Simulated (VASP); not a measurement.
# BiTe (Fm-3m) in VASP: a series of runs

The runs below take BiTe through single point, with PBE.

All numbers are computed with VASP 6.6.1; they aren't measurements. Logs are shortened: lines on timing, memory, paths and dates and some standing lists are left out, and cuts for length are marked.

**1. The cell of the first run**

It takes space group Fm-3m (No. 225, cubic). Conventional cell: a = 6.470 Å, b = 6.470 Å, c = 6.470 Å, α = 90.00°, β = 90.00°, γ = 90.00°. Within 4.3 Å of Bi (site symmetry m-3m) lie 6 Te at 3.23 Å. Within 4.3 Å of Te (site symmetry m-3m) lie 6 Bi at 3.23 Å.

**2. Single point, PBE, collinear spin, zero start**

INCAR reads:

```
PREC     = Accurate       # precision mode
ENCUT    = 500            # plane-wave cutoff, eV
EDIFF    = 1E-6           # SCF threshold, eV
ISMEAR   = 0              # smearing method
SIGMA    = 0.05           # smearing width, eV
LREAL    = F              # projectors in reciprocal space
LASPH    = T              # aspherical terms in the spheres
NELM     = 200            # most SCF steps
ALGO     = Normal         # electronic algorithm
ISIF     = 2              # what is computed and relaxed
LWAVE    = F              # write WAVECAR
LCHARG   = F              # write CHGCAR
ISPIN    = 2              # spin polarisation
MAGMOM   = 0 0            # initial moments
LORBIT   = 11             # projections on sites
GGA      = PE             # functional
NBANDS   = 22             # bands
GGA_COMPAT= F
```

KPOINTS reads:

```
regular mesh
0
Gamma
  6 6 6
```

POSCAR reads:

```
BiTe
1.0
    0.0000000000      3.2349999084      3.2349999084
    3.2349999084      0.0000000000      3.2349999084
    3.2349999084      3.2349999084      0.0000000000
Bi Te
1 1
Direct
    0.5000000000      0.5000000000      0.5000000000
    0.0000000000      0.0000000000      0.0000000000
```

Potentials or basis: VASP PAW PBE potentials, release 64 (Bi_d, Te).

Launch:

```sh
$ cat potpaw_PBE.64/Bi_d/POTCAR potpaw_PBE.64/Te/POTCAR > POTCAR
$ mpirun -np 1 vasp_std > vasp.out
```

OUTCAR:

```text
PREC = Accurate
   ENCUT = 500
   EDIFF = 1E-6
   ISMEAR = 0
   LREAL = F
   LASPH = T
   NELM = 200
   ISIF = 2
   ISPIN = 2
   LORBIT = 11
   GGA = PE

 ion  position               nearest neighbor table
   1  0.500  0.500  0.500-   2 3.23   2 3.23   2 3.23   2 3.23   2 3.23   2 3.23
   2  0.000  0.000  0.000-   1 3.23   1 3.23   1 3.23   1 3.23   1 3.23   1 3.23

  LATTYP: Found a face centered cubic cell.
 ALAT       =     6.4699998168

  Lattice vectors:

 A1 = (   0.0000000000,   3.2349999084,   3.2349999084)
 A2 = (   3.2349999084,   0.0000000000,   3.2349999084)
 A3 = (   3.2349999084,   3.2349999084,   0.0000000000)

Analysis of symmetry for initial positions (statically):
=====================================================================
 Subroutine PRICEL returns:
 Original cell was already a primitive cell.

 Routine SETGRP: Setting up the symmetry group for a
 face centered cubic supercell.

 Subroutine GETGRP returns: Found 48 space group operations
 (whereof 48 operations were pure point group operations)
 out of a pool of 48 trial point group operations.

The static configuration has the point symmetry O_h .

Analysis of symmetry for dynamics (positions and initial velocities):
=====================================================================
 Subroutine PRICEL returns:
 Original cell was already a primitive cell.

 Routine SETGRP: Setting up the symmetry group for a
 face centered cubic supercell.

 Subroutine GETGRP returns: Found 48 space group operations
 (whereof 48 operations were pure point group operations)
 out of a pool of 48 trial point group operations.

The dynamic configuration has the point symmetry O_h .

Analysis of structural, dynamic, and magnetic symmetry:
=====================================================================
 Subroutine PRICEL returns:
 Original cell was already a primitive cell.

 Routine SETGRP: Setting up the symmetry group for a
 face centered cubic supercell.

 Subroutine GETGRP returns: Found 48 space group operations
 (whereof 48 operations were pure point group operations)
 out of a pool of 48 trial point group operations.

The overall configuration has the point symmetry O_h .

 Subroutine INISYM returns: Found 48 space group operations
 (whereof 48 operations are pure point group operations),
 and found     1 'primitive' translations

----------------------------------------------------------------------------------------

                                     Primitive cell

  volume of cell :      67.7100

  direct lattice vectors                    reciprocal lattice vectors
     0.000000000  3.234999908  3.234999908    -0.154559510  0.154559510  0.154559510
     3.234999908  0.000000000  3.234999908     0.154559510 -0.154559510  0.154559510
     3.234999908  3.234999908  0.000000000     0.154559510  0.154559510 -0.154559510

  length of vectors
     4.574980745  4.574980745  4.574980745     0.267704924  0.267704924  0.267704924

  position of ions in fractional coordinates (direct lattice)
     0.500000000  0.500000000  0.500000000
     0.000000000  0.000000000  0.000000000

  ion indices of the primitive-cell ions
   primitive index   ion index
                 1           1
                 2           2

----------------------------------------------------------------------------------------

 KPOINTS: regular mesh

Automatic generation of k-mesh.
 Grid dimensions read from file:
 generate k-points for:    6    6    6

 Generating k-lattice:

  Cartesian coordinates                     Fractional coordinates (reciprocal lattice)
    -0.025759918  0.025759918  0.025759918     0.166666667  0.000000000  0.000000000
     0.025759918 -0.025759918  0.025759918     0.000000000  0.166666667  0.000000000
     0.025759918  0.025759918 -0.025759918     0.000000000  0.000000000  0.166666667

  Length of vectors
     0.044617487  0.044617487  0.044617487

  Shift w.r.t. Gamma in fractional coordinates (k-lattice)
     0.000000000  0.000000000  0.000000000

 Subroutine IBZKPT returns following result:
 ===========================================

 Found     16 irreducible k-points:

 Following reciprocal coordinates:
            Coordinates               Weight
  0.000000  0.000000  0.000000      1.000000
  0.166667  0.000000  0.000000      8.000000
  0.333333  0.000000  0.000000      8.000000
  0.500000  0.000000  0.000000      4.000000
  0.166667  0.166667  0.000000      6.000000
  0.333333  0.166667  0.000000     24.000000
[... 8 lines left out ...]
 -0.333333  0.333333  0.166667     24.000000
 -0.333333  0.500000  0.166667     12.000000
   k-points           NKPTS =     16   k-points in BZ     NKDIM =     16   number of bands    NBANDS=     22
   number of dos      NEDOS =    301   number of ions     NIONS =      2
   total plane-waves  NPLWV =  46656
   dimension x,y,z NGX =    36 NGY =   36 NGZ =   36
   dimension x,y,z NGXF=    72 NGYF=   72 NGZF=   72
   ions per type =               1   1
   NGX,Y,Z   is equivalent  to a cutoff of  13.08, 13.08, 13.08 a.u.
   NGXF,Y,Z  is equivalent  to a cutoff of  26.16, 26.16, 26.16 a.u.
 SYSTEM =  unknown system
   PREC   = accura    normal or accurate (medium, high low for compatibility)
   ISTART =      0    job   : 0-new  1-cont  2-samecut
   ICHARG =      2    charge: 1-file 2-atom 10-const
   ISPIN  =      2    spin polarized calculation?
   LNONCOLLINEAR =      F non collinear calculations
   LSORBIT =      F    spin-orbit coupling
   LASPH  =      T    aspherical Exc in radial PAW
   ENCUT  =  500.0 eV  36.75 Ry    6.06 a.u.   8.34  8.34  8.34*2*pi/ulx,y,z
   NELM   =    200;   NELMIN=  2; NELMDL= -5     # of ELM steps
   EDIFF  = 0.1E-05   stopping-criterion for ELM
   LREAL  =      F    real-space projection
   EDIFFG = 0.1E-04   stopping-criterion for IOM
   NSW    =      0    number of steps for IOM
   IBRION =     -1    ionic relax: 0-MD 1-quasi-New 2-CG
   NFREE  =      0    steps in history (QN), initial steepest desc. (CG)
   ISIF   =      2    stress and relaxation
   ISYM   =      2    0-nonsym 1-usesym 2-fastsym
   POTIM  = 0.5000    time-step for ionic-motion
   TEBEG  =    0.0;   TEEND  =   0.0 temperature during run
   PSTRESS=    0.0 pullay stress
   NELECT =      21.0000    total number of electrons
   NUPDOWN=      -1.0000    fix difference up-down
   EMIN   =  10.00;   EMAX   =-10.00  energy-range for DOS
   EFERMI =   0.00;   METHOD = LEGACY
   ISMEAR =     0;   SIGMA  =   0.05  broadening in eV -4-tet -1-fermi 0-gaus
   EFERMI_NEDOS =   21; number of points for ismear=-14 and -15
   IALGO  =     38    algorithm
   IMIX   =      4    mixing-type and parameters
     AMIX     =   0.40;   BMIX     =  1.00
     AMIX_MAG =   1.60;   BMIX_MAG =  1.00
  volume/ion in A,a.u.               =      33.85       228.46
  Fermi-wavevector in a.u.,A,eV,Ry     =   1.108146  2.094092 16.707786  1.227988
  Thomas-Fermi vector in A             =   2.244669
   LORBIT       =     11    0 simple, 1 ext, 2 COOP (PROOUT), +10 PAW based schemes
   GGA     = PE    functional components
   LHFCALC =     F    Hartree Fock is set to
   AEXX    =    0.0000 exact exchange contribution
   IVDW    =     0    specifies the selected vdW correction
   LEPSILON=     F    determine dielectric tensor
   LRPA    =     F    only Hartree local field effects (RPA)
 spin polarized calculation
 Gauss-broadening in eV      SIGMA  =   0.05
  energy-cutoff  :      500.00
  volume of cell :       67.71
 maximum number of plane-waves:      1759
 NGX is ok and might be reduce to    36

 number of electron      21.0000001 magnetization       0.0000594

 Free energy of the ion-electron system (eV)
  ---------------------------------------------------
  ext. energy  EPLUGINS =         0.00000000
  ---------------------------------------------------
  free energy    TOTEN  =        -7.16210742 eV

  energy without entropy =       -7.15802073  energy(sigma->0) =       -7.16006408

 E-fermi :   6.5205     XC(G=0):  -9.4349

 val. band max:        6.5123251628   @ k =   0.3333   0.0000   0.0000
 cond. band min:       6.5362952145   @ k =  -0.1667   0.1667   0.0000
 fundamental gap:      0.0239700516
 Fermi energy:         6.5205306762

 spin component 1

 k-point     1 :       0.0000    0.0000    0.0000
  band No.  band energies     occupation
      1     -16.5031      1.00000
      2     -16.5031      1.00000
      3     -16.5000      1.00000
      4     -16.5000      1.00000
      5     -16.5000      1.00000
      6      -6.8710      1.00000
[... 14 lines left out ...]
     21      23.9043      0.00000
     22      23.9045      0.00000

 k-point     2 :       0.1667    0.0000    0.0000
  band No.  band energies     occupation
      1     -16.5041      1.00000
      2     -16.5041      1.00000
      3     -16.4995      1.00000
      4     -16.4984      1.00000
      5     -16.4984      1.00000
      6      -6.6236      1.00000
[... 14 lines left out ...]
     21      21.4294      0.00000
     22      21.4312      0.00000

 k-point     3 :       0.3333    0.0000    0.0000
  band No.  band energies     occupation
      1     -16.5065      1.00000
      2     -16.5065      1.00000
      3     -16.4985      1.00000
      4     -16.4948      1.00000
      5     -16.4948      1.00000
      6      -5.9021      1.00000
[... 14 lines left out ...]
     21      18.3400      0.00000
     22      18.3400      0.00000
[... 276 lines left out ...]
 k-point    15 :      -0.3333    0.3333    0.1667
  band No.  band energies     occupation
      1     -16.5113      1.00000
      2     -16.5039      1.00000
      3     -16.4966      1.00000
      4     -16.4958      1.00000
      5     -16.4909      1.00000
      6      -4.6584      1.00000
[... 14 lines left out ...]
     21      19.6525      0.00000
     22      20.3871      0.00000

 k-point    16 :      -0.3333    0.5000    0.1667
  band No.  band energies     occupation
      1     -16.5140      1.00000
      2     -16.5014      1.00000
      3     -16.5000      1.00000
      4     -16.4931      1.00000
      5     -16.4895      1.00000
      6      -4.8057      1.00000
[... 14 lines left out ...]
     21      19.1270      0.00000
     22      19.6946      0.00000
 Fermi energy:         6.5205306762

 spin component 2

 k-point     1 :       0.0000    0.0000    0.0000
  band No.  band energies     occupation
      1     -16.5031      1.00000
      2     -16.5031      1.00000
      3     -16.5000      1.00000
      4     -16.5000      1.00000
      5     -16.5000      1.00000
      6      -6.8710      1.00000
[... 14 lines left out ...]
     21      23.9043      0.00000
     22      23.9046      0.00000

 k-point     2 :       0.1667    0.0000    0.0000
  band No.  band energies     occupation
      1     -16.5041      1.00000
      2     -16.5041      1.00000
      3     -16.4995      1.00000
      4     -16.4984      1.00000
      5     -16.4984      1.00000
      6      -6.6236      1.00000
[... 14 lines left out ...]
     21      21.4294      0.00000
     22      21.4298      0.00000

 k-point     3 :       0.3333    0.0000    0.0000
  band No.  band energies     occupation
      1     -16.5065      1.00000
      2     -16.5065      1.00000
      3     -16.4986      1.00000
      4     -16.4948      1.00000
      5     -16.4948      1.00000
      6      -5.9021      1.00000
[... 14 lines left out ...]
     21      18.3400      0.00000
     22      18.3400      0.00000
[... 276 lines left out ...]
 k-point    15 :      -0.3333    0.3333    0.1667
  band No.  band energies     occupation
      1     -16.5112      1.00000
      2     -16.5039      1.00000
      3     -16.4966      1.00000
      4     -16.4958      1.00000
      5     -16.4909      1.00000
      6      -4.6584      1.00000
[... 14 lines left out ...]
     21      19.6525      0.00000
     22      20.3871      0.00000

 k-point    16 :      -0.3333    0.5000    0.1667
  band No.  band energies     occupation
      1     -16.5140      1.00000
      2     -16.5014      1.00000
      3     -16.5000      1.00000
      4     -16.4931      1.00000
      5     -16.4896      1.00000
      6      -4.8056      1.00000
[... 14 lines left out ...]
     21      19.1270      0.00000
     22      19.6947      0.00000

------------------------ aborting loop because EDIFF is reached ----------------------------------------

  FORCE on cell =-STRESS in cart. coord.  units (eV):
  Direction    XX          YY          ZZ          XY          YZ          ZX
  --------------------------------------------------------------------------------------
  -------------------------------------------------------------------------------------
  Total        0.4241852      0.4241852      0.4241852     -0.0000000      0.0000000      0.0000000
  in kB       10.0372152     10.0372152     10.0372152     -0.0000000      0.0000000      0.0000000
  external PRESSURE =      10.0372152 kB  Pullay stress =       0.0000000 kB

 VOLUME and BASIS-vectors are now :
 -----------------------------------------------------------------------------
  energy-cutoff  :      500.00
  volume of cell :       67.71
      direct lattice vectors                 reciprocal lattice vectors
     0.000000000  3.234999908  3.234999908    -0.154559510  0.154559510  0.154559510
     3.234999908  0.000000000  3.234999908     0.154559510 -0.154559510  0.154559510
     3.234999908  3.234999908  0.000000000     0.154559510  0.154559510 -0.154559510

 POSITION                                       TOTAL-FORCE (eV/Angst)
 -----------------------------------------------------------------------------------
      3.23500      3.23500      3.23500         0.000000      0.000000      0.000000
      0.00000      0.00000      0.00000         0.000000      0.000000      0.000000
 -----------------------------------------------------------------------------------
    total drift:                                0.000000      0.000000      0.000000

  FREE ENERGIE OF THE ION-ELECTRON SYSTEM (eV)
  ---------------------------------------------------
  free  energy   TOTEN  =        -7.1621074222 eV

  energy  without entropy=       -7.1580207347  energy(sigma->0) =       -7.16006408

 total charge

# of ion       s       p       d       tot
------------------------------------------
    1        1.574   1.206   9.923  12.702
    2        1.418   1.870   0.036   3.324
--------------------------------------------------
tot          2.992   3.076   9.959  16.026

 magnetization (x)

# of ion       s       p       d       tot
------------------------------------------
    1        0.000   0.000  -0.000   0.000
    2        0.000   0.000   0.000   0.000
--------------------------------------------------
tot          0.000   0.000   0.000   0.000
```

Wall time 48 s (1 thread of Intel Xeon 8481C, shared host); peak memory 0.25 GiB.

What came out:

```
Free energy                                           : -7.1621 eV
Pressure                                              : 1.0 GPa
Net moment                                            : 0.00 μB per cell
Valence electrons inside the program's atomic spheres : Bi 12.70; Te 3.32
```

Caveat: no moment was typed at the start, so none could form; spin-orbit coupling is left out, which moves the levels of the heavy elements.

**3. Single point, PBE**

INCAR reads:

```
SYSTEM = BiTe
PREC     = Accurate       ! precision mode
ENCUT    = 500            ! plane-wave cutoff, eV
EDIFF    = 1E-6           ! SCF threshold, eV
ISMEAR   = 0              ! smearing method
SIGMA    = 0.05           ! smearing width, eV
LREAL    = .False.        ! projectors in reciprocal space
LASPH    = .True.         ! aspherical terms in the spheres
NELM     = 120            ! most SCF steps
ALGO     = Normal         ! electronic algorithm
ISIF     = 2              ! what is computed and relaxed
LWAVE    = .False.        ! write WAVECAR
LCHARG   = .False.        ! write CHGCAR
GGA      = PE             ! functional
NBANDS   = 18             ! bands
GGA_COMPAT= .False.
```

KPOINTS reads:

```
Automatic mesh
0
Gamma
  6 6 6
  0 0 0
```

POSCAR is that of step 2.

Potentials or basis: VASP PAW PBE potentials, release 64 (Bi_d, Te).

Launch:

```sh
$ cat potpaw_PBE.64/Bi_d/POTCAR potpaw_PBE.64/Te/POTCAR > POTCAR
$ mpirun -np 1 vasp_std > vasp.out
```

Run time: 14 s. Hardware: 1 thread of Intel Xeon (Emerald Rapids), shared host; peak memory 0.2 GiB.

The run converged. Its results:

```
Free energy            : -7.1621 eV
Pressure               : 0.9 GPa
Band gap on the k mesh : zero (an odd number of electrons rules out a gap without spin polarisation)
```

Levels at points of the mesh, in eV from the Fermi level:
```
           k point  band 6  band 7  band 8  band 9  band 10  band 11  band 12  band 13  band 14  band 15
(0.00, 0.00, 0.00)  -13.39   -8.00   -2.41   -2.41    -2.41     2.28     2.28     2.28     4.80     4.80
(0.50, 0.00, 0.00)  -11.44  -11.12   -1.78   -1.78    -1.47    -0.69    -0.49    -0.49     7.45     7.90
(0.50, 0.50, 0.00)  -11.63   -9.82   -5.53   -3.88    -3.88     2.37     3.72     3.72     5.09     8.80
```

Caveat: spin-orbit coupling is left out, which moves the levels of the heavy elements; an odd number of electrons without spin polarisation forces a metal; a magnetic or distorted state may lie lower.

The gap in the log of VASP goes by the Fermi energy; the results here count the filled bands.